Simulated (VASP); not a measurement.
# Y2Sn5: single point with PBE

Crystal: Y2Sn5.

```xyz
7
Lattice="4.6653 0.0000 0.0000 0.0000 4.6653 0.0000 0.0000 0.0000 9.3306" Properties=species:S:1:pos:R:3 pbc="T T T"
Sn    0.0018    2.3328    2.3240
Sn    2.3369    0.0027    2.3226
Sn    2.3377    2.3325   -0.1928
Sn   -2.3276    2.3326    4.8462
Sn    2.3389    0.0014    6.9887
Y     0.0054   -0.0011   -0.0107
Y     0.0053   -0.0012    4.6571
```

```json
{"Program": "VASP 6.6.1", "Task": "single point", "Functional": "PBE", "Potentials or basis": "VASP PAW PBE potentials, release 64 (Sn_d, Y_sv)", "Cutoff": "400 eV", "k mesh": "3 × 3 × 2", "Occupations": "methfessel-paxton, width 0.15 eV", "Spin": "no spin polarisation"}
```

```yaml
Pressure: -1.8 GPa
Largest_force: 0.011 eV/Å
Band_gap_on_the_k_mesh: zero (bands 46 and 47 overlap by 0.34 eV)
```

Forces in eV/Å, atoms in the order of the input:
```
Sn   0.004 -0.001  0.001
Sn   0.000 -0.002  0.003
Sn  -0.001 -0.001 -0.005
Sn  -0.001 -0.001  0.000
Sn  -0.001 -0.002  0.000
Y   -0.001  0.004  0.011
Y    0.000  0.004 -0.010
```

Stress tensor (GPa, compression positive):
```
-1.92  0.00  0.00
 0.00 -1.17  0.00
 0.00  0.00 -2.35
```

Levels at points of the mesh, in eV from the Fermi level:
```tsv
k point	band 42	band 43	band 44	band 45	band 46	band 47	band 48	band 49	band 50	band 51
(0.00, 0.00, 0.00)	-1.35	-1.33	-1.18	-0.01	0.06	0.26	0.75	1.49	1.52	1.60
(0.00, 0.00, 0.50)	-1.52	-1.14	-1.03	-1.01	0.36	0.49	0.66	0.78	1.20	1.56
```

Wall time 70 s on 1 thread of Intel Xeon 8481C (shared host), peak memory 0.26 GiB.

Caveat: the k points lie up to 0.45 Å⁻¹ apart; spin-orbit coupling is left out, which moves the levels of the heavy elements.
